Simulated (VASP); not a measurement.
# H4CO in VASP: single point with r2SCAN+D3(BJ)

Aim: the single point of H4CO with r2SCAN+D3(BJ).

Everything below comes from runs of VASP 6.6.1. Logs are shortened: lines on timing, memory, paths and dates and some standing lists are left out, and cuts for length are marked.

## 1. The cell of the first run

The cell holds a disordered packing, 36 atoms: a = 7.380 Å, b = 7.380 Å, c = 7.380 Å, α = 90.00°, β = 90.00°, γ = 90.00°.

## 2. Single point, r2SCAN+D3(BJ)

The input, POSCAR:

```
H4CO
1.0
    7.3803230000      0.0000000000      0.0000000000
    0.0000000000      7.3803230000      0.0000000000
    0.0000000000      0.0000000000      7.3803230000
C O H
6 6 24
Direct
    0.6418418272      0.8373617252      0.6845770842
    0.9551207989      0.4296288929      0.4717815196
    0.9643209383      0.7020695436      0.0153245325
    0.4888674927      0.1448039605      0.2141640684
    0.3486974757      0.3039704360      0.7347374905
    0.3943323348      0.6440775018      0.2553411280
    0.6003666777      0.6596594756      0.7385720110
    1.0240473215      0.3161108260      0.3319502412
    0.9335770264      0.5631460845     -0.1169054525
    0.3657834488      0.0652410470      0.0892508363
    0.2531732012      0.3537108064      0.8882673563
    0.4989483523      0.7258218915      0.1112823924
    0.5085685274      0.9040661229      0.6440910513
    0.6978962845      0.6125748155      0.8052086609
    0.6975575459      0.9176698635      0.7890982549
    0.7392494881      0.8370500857      0.5544472783
    0.8652331341      0.5320092359      0.4115809024
    1.0870120454      0.2268735393      0.3980855580
    0.8651111882      0.3481825931      0.5810585797
    1.0714300716      0.5123759489      0.5326189653
    0.8315896201      0.7709283184      0.0439818149
    1.0472034896      0.4885287541     -0.1246693404
    1.0361877116      0.6547816403      0.1567953056
    1.0750613489      0.7968214941     -0.0109073817
    0.3896441931      0.2274019714      0.3060028674
    0.4279758488     -0.0409196183      0.0490086951
    0.5773460050      0.0425591129      0.2606254496
    0.5792293915      0.2551514344      0.1335036420
    0.3752003808      0.4214043207      0.6278045012
    0.2752725050      0.2583084778      0.9771388054
    0.4843012968      0.2621429983      0.7600886845
    0.2747169738      0.1909808012      0.6908776215
    0.4903172937      0.6039437569      0.3733440935
    0.5111293909      0.6556759101      0.0049726821
    0.3075746143      0.7545469216      0.3078320556
    0.3098509374      0.5192726660      0.2136085372
```

The input, INCAR.step1:

```
SYSTEM = H4CO
PREC = Accurate
ENCUT = 580
ISMEAR = -1
SIGMA = 0.05
LREAL = Auto
LASPH = .TRUE.
NELM = 120
NBANDS = 66
GGA = PE
ALGO = Normal
EDIFF = 1E-5
LWAVE = .TRUE.
LCHARG = .FALSE.
GGA_COMPAT = .FALSE.
```

The input, INCAR.step2:

```
SYSTEM = H4CO
PREC = Accurate
ENCUT = 580
EDIFF = 1E-6
ISMEAR = -1
SIGMA = 0.05
LREAL = Auto
LASPH = .TRUE.
NELM = 120
ALGO = Normal
ISIF = 2
LWAVE = .FALSE.
LCHARG = .FALSE.
METAGGA = R2SCAN
LMIXTAU = .TRUE.
IVDW = 12
VDW_S6 = 1.0
VDW_S8 = 0.78981345
VDW_A1 = 0.49484001
VDW_A2 = 5.73083694
NBANDS = 66
ISTART = 1
GGA_COMPAT = .FALSE.
```

The input, KPOINTS:

```
Automatic mesh
0
G
  1 1 1
  0 0 0
```

Potentials or basis: VASP PAW PBE potentials, release 64 (C, O, H).

The run is started by

```bash
cat potpaw_PBE.64/C/POTCAR potpaw_PBE.64/O/POTCAR potpaw_PBE.64/H/POTCAR > POTCAR
cp INCAR.step1 INCAR
mpirun -np 1 vasp_gam > vasp.out
cp INCAR.step2 INCAR
mpirun -np 1 vasp_gam > vasp.out
```

OUTCAR:

```text
SYSTEM = H4CO
   PREC = Accurate
   ENCUT = 580
   EDIFF = 1E-6
   ISMEAR = -1
   LREAL = Auto
   LASPH = .TRUE.
   NELM = 120
   ISIF = 2
   METAGGA = R2SCAN
   IVDW = 12
   ISTART = 1
 IVDW          = 12

 ion  position               nearest neighbor table
   1  0.642  0.837  0.685-  15 1.06  13 1.14  16 1.20   7 1.40
   2  0.955  0.430  0.472-  17 1.10  20 1.15  19 1.21   8 1.42
   3  0.964  0.702  0.015-  24 1.09  21 1.12  23 1.22   9 1.43
   4  0.489  0.145  0.214-  27 1.06  25 1.17  28 1.21  10 1.42
   5  0.349  0.304  0.735-  32 1.05  31 1.06  29 1.19  11 1.38
   6  0.394  0.644  0.255-  35 1.11  36 1.15  33 1.16  12 1.45
   7  0.600  0.660  0.739-  14 0.94   1 1.40
   8  0.024  0.316  0.332-  18 0.94   2 1.42
   9  0.934  0.563  0.883-  22 1.00   3 1.43
  10  0.366  0.065  0.089-  26 0.96   4 1.42
  11  0.253  0.354  0.888-  30 0.98   5 1.38
  12  0.499  0.726  0.111-  34 0.94   6 1.45
  13  0.509  0.904  0.644-   1 1.14
  14  0.698  0.613  0.805-   7 0.94
  15  0.698  0.918  0.789-   1 1.06
  16  0.739  0.837  0.554-   1 1.20
  17  0.865  0.532  0.412-   2 1.10
[... 17 lines left out ...]
  35  0.308  0.755  0.308-   6 1.11
  36  0.310  0.519  0.214-   6 1.15

  LATTYP: Found a simple cubic cell.
 ALAT       =     7.3803230000

  Lattice vectors:

 A1 = (   7.3803230000,   0.0000000000,   0.0000000000)
 A2 = (   0.0000000000,   7.3803230000,   0.0000000000)
 A3 = (   0.0000000000,   0.0000000000,   7.3803230000)

Analysis of symmetry for initial positions (statically):
=====================================================================
 Subroutine PRICEL returns:
 Original cell was already a primitive cell.

 Routine SETGRP: Setting up the symmetry group for a
 simple cubic supercell.

 Subroutine GETGRP returns: Found  1 space group operations
 (whereof  1 operations were pure point group operations)
 out of a pool of 48 trial point group operations.

The static configuration has the point symmetry C_1 .

Analysis of symmetry for dynamics (positions and initial velocities):
=====================================================================
 Subroutine PRICEL returns:
 Original cell was already a primitive cell.

 Routine SETGRP: Setting up the symmetry group for a
 simple cubic supercell.

 Subroutine GETGRP returns: Found  1 space group operations
 (whereof  1 operations were pure point group operations)
[... 148 lines left out ...]
   EDIFFG = 0.1E-04   stopping-criterion for IOM
   NSW    =      0    number of steps for IOM
   IBRION =     -1    ionic relax: 0-MD 1-quasi-New 2-CG
   NFREE  =      0    steps in history (QN), initial steepest desc. (CG)
   ISIF   =      2    stress and relaxation
   ISYM   =      2    0-nonsym 1-usesym 2-fastsym
   POTIM  = 0.5000    time-step for ionic-motion
   TEBEG  =    0.0;   TEEND  =   0.0 temperature during run
   PSTRESS=    0.0 pullay stress
   NELECT =      84.0000    total number of electrons
   NUPDOWN=      -1.0000    fix difference up-down
   EMIN   =  10.00;   EMAX   =-10.00  energy-range for DOS
   EFERMI =   0.00;   METHOD = LEGACY
   ISMEAR =    -1;   SIGMA  =   0.05  broadening in eV -4-tet -1-fermi 0-gaus
   EFERMI_NEDOS =   21; number of points for ismear=-14 and -15
   IALGO  =     38    algorithm
   IMIX   =      4    mixing-type and parameters
     AMIX     =   0.40;   BMIX     =  1.00
     AMIX_MAG =   1.60;   BMIX_MAG =  1.00
  volume/ion in A,a.u.               =      11.17        75.36
  Fermi-wavevector in a.u.,A,eV,Ry     =   0.971462  1.835797 12.840345  0.943739
  Thomas-Fermi vector in A             =   2.101681
   LORBIT       =      0    0 simple, 1 ext, 2 COOP (PROOUT), +10 PAW based schemes
   METAGGA = R2SCAN    functional components
   LHFCALC =     F    Hartree Fock is set to
   AEXX    =    0.0000 exact exchange contribution
   IVDW    =    12    specifies the selected vdW correction
   LEPSILON=     F    determine dielectric tensor
   LRPA    =     F    only Hartree local field effects (RPA)
 non-spin polarized calculation
  energy-cutoff  :      580.00
  volume of cell :      402.00
 maximum number of plane-waves:      6447
 NGX is ok and might be reduce to    60

 number of electron      83.9999988 magnetization

 Free energy of the ion-electron system (eV)
  ---------------------------------------------------
  ext. energy  EPLUGINS =         0.00000000
  ---------------------------------------------------
  free energy    TOTEN  =      -192.52730483 eV

  energy without entropy =     -192.52730483  energy(sigma->0) =     -192.52730483

 E-fermi :  -2.0899     XC(G=0):  -6.5616

 val. band max:       -3.3231608659   @ k =   0.0000   0.0000   0.0000
 cond. band min:       1.8904625004   @ k =   0.0000   0.0000   0.0000
 fundamental gap:      5.2136233663
 Fermi energy:        -2.0899465505

 k-point     1 :       0.0000    0.0000    0.0000
  band No.  band energies     occupation
      1     -24.5672      2.00000
      2     -24.3911      2.00000
      3     -24.2359      2.00000
      4     -24.2248      2.00000
      5     -23.9653      2.00000
      6     -23.4664      2.00000
[... 46 lines left out ...]
     53       5.3123      0.00000
     54       5.3621      0.00000
 [bands above 54 left out]

------------------------ aborting loop because EDIFF is reached ----------------------------------------

 Edisp (eV)   -0.60093

 E8    (eV) :    -0.0927

  FORCE on cell =-STRESS in cart. coord.  units (eV):
  Direction    XX          YY          ZZ          XY          YZ          ZX
  --------------------------------------------------------------------------------------
  -------------------------------------------------------------------------------------
  Total      -8.83799    -3.33706    -5.23774    -2.58958     5.02579     4.20124
  in kB     -35.22395   -13.29990   -20.87509   -10.32082    20.03038    16.74410
  external pressure =      -23.13 kB  Pullay stress =        0.00 kB

 VOLUME and BASIS-vectors are now :
 -----------------------------------------------------------------------------
  energy-cutoff  :      580.00
  volume of cell :      402.00
      direct lattice vectors                 reciprocal lattice vectors
     7.380323000  0.000000000  0.000000000     0.135495425  0.000000000  0.000000000
     0.000000000  7.380323000  0.000000000     0.000000000  0.135495425  0.000000000
     0.000000000  0.000000000  7.380323000     0.000000000  0.000000000  0.135495425

 POSITION                                       TOTAL-FORCE (eV/Angst)
 -----------------------------------------------------------------------------------
      4.73700      6.18000      5.05240        -0.619382      0.179392     -3.347509
      7.04910      3.17080      3.48190        -0.627691      0.456307      1.525643
      7.11700      5.18150      0.11310         0.942960     -0.359100      2.783100
      3.60800      1.06870      1.58060        -1.087156      4.123011     -1.510471
      2.57350      2.24340      5.42260         0.818229      1.898713     -2.004877
      2.91030      4.75350      1.88450         0.485820     -0.818044      0.822249
[... 28 lines left out ...]
      2.27000      5.56880      2.27190        -0.004593     -0.525976     -0.170111
      2.28680      3.83240      1.57650         0.941461      1.550138      0.234457
 -----------------------------------------------------------------------------------
    total drift:                                0.002867     -0.004683     -0.003101

  FREE ENERGIE OF THE ION-ELECTRON SYSTEM (eV)
  ---------------------------------------------------
  free  energy   TOTEN  =      -193.1282329395 eV

  energy  without entropy=     -193.1282329395  energy(sigma->0) =     -193.12823294
```

It took 4.3 min on 1 thread of Intel Xeon 8481C, shared host; peak memory 0.54 GiB.

Results:

| Quantity | Value |
| --- | --- |
| Free energy | -193.1282 eV |
| Pressure | -2.3 GPa |
| Largest force | 4.524 eV/Å |
| Band gap on the k mesh | 5.21 eV |
| Dispersion energy per atom | -0.017 eV |

Forces in eV/Å, atoms in the order of the input:
```
C   -0.619  0.179 -3.348
C   -0.628  0.456  1.526
C    0.943 -0.359  2.783
C   -1.087  4.123 -1.510
C    0.818  1.899 -2.005
C    0.486 -0.818  0.822
O   -1.713  0.324 -0.386
O   -0.717  0.666 -0.179
O    1.184  0.105  0.685
O   -0.386  0.479 -0.147
O   -0.300  1.716  1.344
O   -0.201  0.616  1.352
H    1.214 -0.594  0.158
H    1.894 -0.852  0.549
H    0.779  0.654  0.961
H   -1.364  0.159  1.952
H    0.024 -0.377 -0.078
H    0.780 -1.143  0.207
H    1.713  1.341 -1.535
H   -1.174 -0.983  0.015
H    1.097 -0.448 -0.077
H   -0.859  0.348  0.080
H   -2.008 -0.112 -2.039
H   -0.359  0.445 -1.222
H    2.063 -1.257 -0.362
H   -0.050 -1.154 -0.403
H    0.602 -0.581  1.283
H   -1.195 -1.526  1.425
H   -1.149 -1.626  1.658
H   -0.155 -0.233  0.063
H    1.078 -0.421  0.624
H   -0.470 -1.329 -1.831
H   -0.981  0.295 -1.376
H   -0.195 -1.017 -1.055
H   -0.005 -0.526 -0.170
H    0.941  1.550  0.234
```

Levels at points of the mesh, in eV from the valence-band top:
| k point | band 39 | band 40 | band 41 | band 42 | band 43 | band 44 | band 45 | band 46 |
| --- | --- | --- | --- | --- | --- | --- | --- | --- |
| (0.00, 0.00, 0.00) | -0.50 | -0.42 | -0.39 | 0.00 | 5.21 | 6.27 | 6.83 | 6.96 |

Caveat: the k points lie up to 0.85 Å⁻¹ apart; the PAW data sets were made with another functional, which shifts forces and pressure a little.
